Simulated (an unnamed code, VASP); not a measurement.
## One calculation of GaN, two programs

Contents of POSCAR:

```
GaN
1.0
    4.5070012150      0.0000000000      0.0000000000
    0.0000000000     -4.5070012150      0.0000000000
    0.0000000000      0.0000000000     -4.5070012150
Ga N
4 4
Direct
    0.0000000000      0.5000000000      0.3934990303
    0.5000000000      0.0000000000      0.5000000000
    0.5000000000      0.5000000000      0.0000000000
    0.0000000000      0.0000000000      0.0000000000
    0.7500000000      0.7500000000      0.7500000000
    0.2500000000      0.2500000000      0.7500000000
    0.2500000000      0.7500000000      0.2500000000
    0.7500000000      0.2500000000      0.2500000000
```

Contents of INCAR.step1:

```
SYSTEM = GaN
PREC = Accurate
ENCUT = 520
ISMEAR = 0
SIGMA = 0.05
LREAL = .False.
LASPH = .True.
NELM = 100
NBANDS = 46
GGA = PE
ALGO = Normal
EDIFF = 1E-4
LWAVE = .True.
LCHARG = .False.
```

File INCAR.step2:

```
SYSTEM = GaN
PREC = Accurate
ENCUT = 520
EDIFF = 1E-6
ISMEAR = 0
SIGMA = 0.05
LREAL = .False.
LASPH = .True.
NELM = 100
ALGO = Normal
ISIF = 2
LWAVE = .False.
LCHARG = .False.
METAGGA = R2SCAN
LMIXTAU = .True.
NBANDS = 46
ISTART = 1
```

The input KPOINTS:

```
regular mesh
0
Gamma
  6 6 6
  0 0 0
```

Input for the unnamed code:

```yaml
crystal:
  lattice:
    - [4.507001215, 0.0, 0.0]
    - [0.0, -4.507001215, 0.0]
    - [0.0, 0.0, -4.507001215]
  atoms:
    - { symbol: Ga, position: [0.0, 0.5, 0.3934990303] }
    - { symbol: Ga, position: [0.5, 0.0, 0.5] }
    - { symbol: Ga, position: [0.5, 0.5, 0.0] }
    - { symbol: Ga, position: [0.0, 0.0, 0.0] }
    - { symbol: "N", position: [0.75, 0.75, 0.75] }
    - { symbol: "N", position: [0.25, 0.25, 0.75] }
    - { symbol: "N", position: [0.25, 0.75, 0.25] }
    - { symbol: "N", position: [0.75, 0.25, 0.25] }
basis:
  ecutwfc: 500
kpoints:
  mp_grid: { grid: [6, 6, 6] }
hamiltonian:
  xc: r2scan
scf:
  occupations: { method: gaussian, width: 0.05 }
output:
  forces: true
  stress: true
  eigenvalues: true
```

Alike in both runs: task single point; functional r2SCAN; k mesh 6 × 6 × 6; occupations gaussian, width 0.05 eV; no spin polarisation.

```csv
,VASP,unnamed code
version,VASP 6.6.1,unnamed code
potentials or method,"VASP PAW PBE potentials, release 64 (Ga_d, N), cutoff 520 eV","scalar-relativistic, plane waves, PAW"
valence electrons in the cell,72,72
```

|  | VASP | unnamed code | unnamed code less VASP |
| --- | --- | --- | --- |
| gap on the k mesh at the Fermi level (eV) | 1.46 | 1.47 | +0.017 |
| least direct gap on the mesh (eV) | 1.46 | 1.47 | +0.017 |
| pressure (GPa) | 6.3 | 5.3 | -0.97 |
| traceless stress, the component that is largest in VASP (GPa) | -8.38 | -8.07 | +0.312 |
| rms of the force components (eV/Å) | 1.960 | 1.929 | -0.0317 |

VASP's potentials were made for PBE, not for r2SCAN. Atom by atom the forces differ by 0.035 eV/Å (rms over components).

Run times:

|  | unnamed code | VASP |
| --- | --- | --- |
| wall time | 16 s | not given |
| run on | 2 threads | 1 core |
| processor | Intel Xeon Platinum 8488C (Sapphire Rapids) | Intel Xeon Platinum 8259CL (Skylake/Cascade Lake) |
| launch command | `dft run input.yaml --threads 2 --pin off --max-ram 5120MiB --backend cpu --events-out ev --progress --plain --runs-dir out` | `mpirun -np 1 vasp_std > vasp.out` |

Each time is that of a single run on a host shared with other jobs, which can slow it. A run may also have computed things that aren't shown. The unnamed code was a development build.
